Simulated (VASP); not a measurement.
# CO (P2_13) in VASP: single point with r2SCAN

Aim: the single point of CO with r2SCAN.

Everything below comes from runs of VASP 6.6.1. Logs are shortened: lines on timing, memory, paths and dates and some standing lists are left out, and cuts for length are marked.

### 1 The cell of the first run

It takes space group P2_13 (No. 198, cubic). The conventional cell has a = 5.630 Å, b = 5.630 Å, c = 5.630 Å, α = 90.00°, β = 90.00°, γ = 90.00°. Within 1.4 Å of C (site symmetry 3) lie 1 O at 1.06 Å. Within 1.4 Å of O (site symmetry 3) lie 1 C at 1.06 Å.

### 2 Single point, r2SCAN

The input, POSCAR:

```
CO
1.0
    5.6300000000      0.0000000000      0.0000000000
    0.0000000000      5.6300000000      0.0000000000
    0.0000000000      0.0000000000      5.6300000000
C O
4 4
Direct
    0.9580000000      0.9580000000      0.9580000000
    0.5420000000      0.0420000000      0.4580000000
    0.4580000000      0.5420000000      0.0420000000
    0.0420000000      0.4580000000      0.5420000000
    0.0670000000      0.0670000000      0.0670000000
    0.4330000000      0.9330000000      0.5670000000
    0.5670000000      0.4330000000      0.9330000000
    0.9330000000      0.5670000000      0.4330000000
```

The input, INCAR.step1:

```
SYSTEM = CO
ALGO = Normal
EDIFF = 1E-5
ENCUT = 660
GGA = PE
GGA_COMPAT = .FALSE.
ISMEAR = 1
LASPH = .TRUE.
LCHARG = .FALSE.
LREAL = .FALSE.
LWAVE = .TRUE.
NBANDS = 30
NELM = 120
PREC = Accurate
SIGMA = 0.2125
```

The input, INCAR.step2:

```
SYSTEM = CO
ALGO = Normal
EDIFF = 1E-6
ENCUT = 660
GGA_COMPAT = .FALSE.
ISIF = 2
ISMEAR = 1
ISTART = 1
LASPH = .TRUE.
LCHARG = .FALSE.
LMIXTAU = .TRUE.
LREAL = .FALSE.
LWAVE = .FALSE.
METAGGA = R2SCAN
NBANDS = 30
NELM = 120
PREC = Accurate
SIGMA = 0.2125
```

The input, KPOINTS:

```
k-points
0
G
  5 5 5
  0 0 0
```

Potentials or basis: VASP PAW PBE potentials, release 64 (C, O).

Launch:

```bash
cat potpaw_PBE.64/C/POTCAR potpaw_PBE.64/O/POTCAR > POTCAR
cp INCAR.step1 INCAR
mpirun -np 1 vasp_std > vasp.out
cp INCAR.step2 INCAR
mpirun -np 1 vasp_std > vasp.out
```

OUTCAR:

```text
SYSTEM = CO
   EDIFF = 1E-6
   ENCUT = 660
   ISIF = 2
   ISMEAR = 1
   ISTART = 1
   LASPH = .TRUE.
   LREAL = .FALSE.
   METAGGA = R2SCAN
   NELM = 120
   PREC = Accurate

 ion  position               nearest neighbor table
   1  0.958  0.958  0.958-   5 1.06
   2  0.542  0.042  0.458-   6 1.06
   3  0.458  0.542  0.042-   7 1.06
   4  0.042  0.458  0.542-   8 1.06
   5  0.067  0.067  0.067-   1 1.06
   6  0.433  0.933  0.567-   2 1.06
   7  0.567  0.433  0.933-   3 1.06
   8  0.933  0.567  0.433-   4 1.06

  LATTYP: Found a simple cubic cell.
 ALAT       =     5.6300000000

  Lattice vectors:

 A1 = (   5.6300000000,   0.0000000000,   0.0000000000)
 A2 = (   0.0000000000,   5.6300000000,   0.0000000000)
 A3 = (   0.0000000000,   0.0000000000,   5.6300000000)

Analysis of symmetry for initial positions (statically):
=====================================================================
 Subroutine PRICEL returns:
 Original cell was already a primitive cell.

 Routine SETGRP: Setting up the symmetry group for a
 simple cubic supercell.

 Subroutine GETGRP returns: Found 12 space group operations
 (whereof  3 operations were pure point group operations)
 out of a pool of 48 trial point group operations.

The static configuration has the point symmetry C_3 .
 The point group associated with its full space group is T   .

Analysis of symmetry for dynamics (positions and initial velocities):
=====================================================================
 Subroutine PRICEL returns:
 Original cell was already a primitive cell.

 Routine SETGRP: Setting up the symmetry group for a
 simple cubic supercell.

 Subroutine GETGRP returns: Found 12 space group operations
 (whereof  3 operations were pure point group operations)
 out of a pool of 48 trial point group operations.

The dynamic configuration has the point symmetry C_3 .
 The point group associated with its full space group is T   .

 Subroutine INISYM returns: Found 12 space group operations
 (whereof  3 operations are pure point group operations),
 and found     1 'primitive' translations

----------------------------------------------------------------------------------------
[... 92 lines left out ...]
   LREAL  =      F    real-space projection
   EDIFFG = 0.1E-04   stopping-criterion for IOM
   NSW    =      0    number of steps for IOM
   IBRION =     -1    ionic relax: 0-MD 1-quasi-New 2-CG
   NFREE  =      0    steps in history (QN), initial steepest desc. (CG)
   ISIF   =      2    stress and relaxation
   ISYM   =      2    0-nonsym 1-usesym 2-fastsym
   POTIM  = 0.5000    time-step for ionic-motion
   TEBEG  =    0.0;   TEEND  =   0.0 temperature during run
   PSTRESS=    0.0 pullay stress
   NELECT =      40.0000    total number of electrons
   NUPDOWN=      -1.0000    fix difference up-down
   EMIN   =  10.00;   EMAX   =-10.00  energy-range for DOS
   EFERMI =   0.00;   METHOD = LEGACY
   ISMEAR =     1;   SIGMA  =   0.21  broadening in eV -4-tet -1-fermi 0-gaus
   EFERMI_NEDOS =   21; number of points for ismear=-14 and -15
   IALGO  =     38    algorithm
   IMIX   =      4    mixing-type and parameters
     AMIX     =   0.40;   BMIX     =  1.00
     AMIX_MAG =   1.60;   BMIX_MAG =  1.00
  volume/ion in A,a.u.               =      22.31       150.53
  Fermi-wavevector in a.u.,A,eV,Ry     =   0.994458  1.879253 13.455436  0.988947
  Thomas-Fermi vector in A             =   2.126411
   LORBIT       =      0    0 simple, 1 ext, 2 COOP (PROOUT), +10 PAW based schemes
   METAGGA = R2SCAN    functional components
   LHFCALC =     F    Hartree Fock is set to
   AEXX    =    0.0000 exact exchange contribution
   IVDW    =     0    specifies the selected vdW correction
   LEPSILON=     F    determine dielectric tensor
   LRPA    =     F    only Hartree local field effects (RPA)
 non-spin polarized calculation
 Methfessel and Paxton  Order N= 1 SIGMA  =   0.21
  energy-cutoff  :      660.00
  volume of cell :      178.45
 maximum number of plane-waves:      6931
 NGX is ok and might be reduce to    48

 number of electron      39.9999982 magnetization

 Free energy of the ion-electron system (eV)
  ---------------------------------------------------
  ext. energy  EPLUGINS =         0.00000000
  ---------------------------------------------------
  free energy    TOTEN  =       -64.63092769 eV

  energy without entropy =      -64.66219961  energy(sigma->0) =      -64.64135166

 E-fermi :  -5.5079     XC(G=0):  -6.6361

 val. band max:       -5.6188914285   @ k =   0.4000   0.0000   0.0000
 cond. band min:       1.5302161537   @ k =   0.2000   0.2000   0.0000
 fundamental gap:      7.1491075822
 Fermi energy:        -5.5078778060

 k-point     1 :       0.0000    0.0000    0.0000
  band No.  band energies     occupation
      1     -28.5449      2.00000
      2     -28.5029      2.00000
      3     -28.5029      2.00000
      4     -28.5029      2.00000
      5     -11.2871      2.00000
      6     -11.2871      2.00000
[... 352 lines left out ...]
     29       6.2029      0.00000
     30       6.2977      0.00000

------------------------ aborting loop because EDIFF is reached ----------------------------------------

  FORCE on cell =-STRESS in cart. coord.  units (eV):
  Direction    XX          YY          ZZ          XY          YZ          ZX
  --------------------------------------------------------------------------------------
  -------------------------------------------------------------------------------------
  Total       15.5232405     15.5232405     15.5232405      0.0000000      0.0000000     -0.0000000
  in kB      139.3695132    139.3695132    139.3695132      0.0000000      0.0000000     -0.0000000
  external PRESSURE =     139.3695132 kB  Pullay stress =       0.0000000 kB

 VOLUME and BASIS-vectors are now :
 -----------------------------------------------------------------------------
  energy-cutoff  :      660.00
  volume of cell :      178.45
      direct lattice vectors                 reciprocal lattice vectors
     5.630000000  0.000000000  0.000000000     0.177619893  0.000000000  0.000000000
     0.000000000  5.630000000  0.000000000     0.000000000  0.177619893  0.000000000
     0.000000000  0.000000000  5.630000000     0.000000000  0.000000000  0.177619893

 POSITION                                       TOTAL-FORCE (eV/Angst)
 -----------------------------------------------------------------------------------
      5.39354      5.39354      5.39354        -6.439238     -6.439238     -6.439238
      3.05146      0.23646      2.57854         6.439238      6.439238     -6.439238
      2.57854      3.05146      0.23646        -6.439238      6.439238      6.439238
      0.23646      2.57854      3.05146         6.439238     -6.439238      6.439238
      0.37721      0.37721      0.37721         6.449469      6.449469      6.449469
      2.43779      5.25279      3.19221        -6.449469     -6.449469      6.449469
      3.19221      2.43779      5.25279         6.449469     -6.449469     -6.449469
      5.25279      3.19221      2.43779        -6.449469      6.449469     -6.449469
 -----------------------------------------------------------------------------------
    total drift:                               -0.000000     -0.000000     -0.000000

  FREE ENERGIE OF THE ION-ELECTRON SYSTEM (eV)
  ---------------------------------------------------
  free  energy   TOTEN  =       -64.6309276886 eV

  energy  without entropy=      -64.6621996055  energy(sigma->0) =      -64.64135166
```

OUTCAR.step1:

```text
SYSTEM = CO
   EDIFF = 1E-5
   ENCUT = 660
   GGA = PE
   ISMEAR = 1
   LASPH = .TRUE.
   LREAL = .FALSE.
   NELM = 120
[... 592 lines left out ...]
      2.43779      5.25279      3.19221        -6.963281     -6.963281      6.963281
      3.19221      2.43779      5.25279         6.963281     -6.963281     -6.963281
      5.25279      3.19221      2.43779        -6.963281      6.963281     -6.963281
 -----------------------------------------------------------------------------------
    total drift:                               -0.000000     -0.000000     -0.000000

  FREE ENERGIE OF THE ION-ELECTRON SYSTEM (eV)
  ---------------------------------------------------
  free  energy   TOTEN  =       -57.5013298039 eV

  energy  without entropy=      -57.5323582805  energy(sigma->0) =      -57.51167263
```

OSZICAR.step1:

```text
N       E                     dE             d eps       ncg     rms          rms(c)
DAV:   1     0.288497980020E+03    0.28850E+03   -0.20562E+04   660   0.135E+03
DAV:   2    -0.332308751597E+02   -0.32173E+03   -0.31211E+03   850   0.287E+02
DAV:   3    -0.617428649099E+02   -0.28512E+02   -0.28310E+02   796   0.904E+01
DAV:   4    -0.620960829008E+02   -0.35322E+00   -0.35273E+00   784   0.117E+01
DAV:   5    -0.620997169012E+02   -0.36340E-02   -0.36338E-02   814   0.116E+00    0.162E+01
DAV:   6    -0.582625131582E+02    0.38372E+01   -0.79892E+00   660   0.180E+01    0.832E+00
DAV:   7    -0.575853965339E+02    0.67712E+00   -0.11010E+00   820   0.628E+00    0.391E+00
DAV:   8    -0.575066186181E+02    0.78778E-01   -0.49487E-01   832   0.399E+00    0.122E+00
DAV:   9    -0.575026344000E+02    0.39842E-02   -0.67170E-02   770   0.142E+00    0.269E-01
DAV:  10    -0.575011256462E+02    0.15088E-02   -0.36028E-03   686   0.384E-01    0.994E-02
DAV:  11    -0.575013141639E+02   -0.18852E-03   -0.73062E-04   814   0.150E-01    0.297E-02
DAV:  12    -0.575013292733E+02   -0.15109E-04   -0.27665E-05   534   0.350E-02    0.106E-02
DAV:  13    -0.575013298039E+02   -0.53068E-06   -0.36415E-06   384   0.131E-02
   1 F= -.57501330E+02 E0= -.57511673E+02  d E =0.310285E-01
```

Run time: 3.8 min. Hardware: 1 thread of Intel Xeon 8481C, shared host; peak memory 0.38 GiB.

Results:

* Free energy: -64.6309 eV
* Pressure: 13.9 GPa
* Largest force: 11.171 eV/Å
* Band gap on the k mesh: 7.15 eV

Forces in eV/Å, atoms in the order of the input:
```
C   -6.439 -6.439 -6.439
C    6.439  6.439 -6.439
C   -6.439  6.439  6.439
C    6.439 -6.439  6.439
O    6.449  6.449  6.449
O   -6.449 -6.449  6.449
O    6.449 -6.449 -6.449
O   -6.449  6.449 -6.449
```

Caveat: the cell stands under pressure; the PAW data sets were made with another functional, which shifts forces and pressure a little; an odd mesh through Γ misses points on the zone boundary, where band edges can lie.
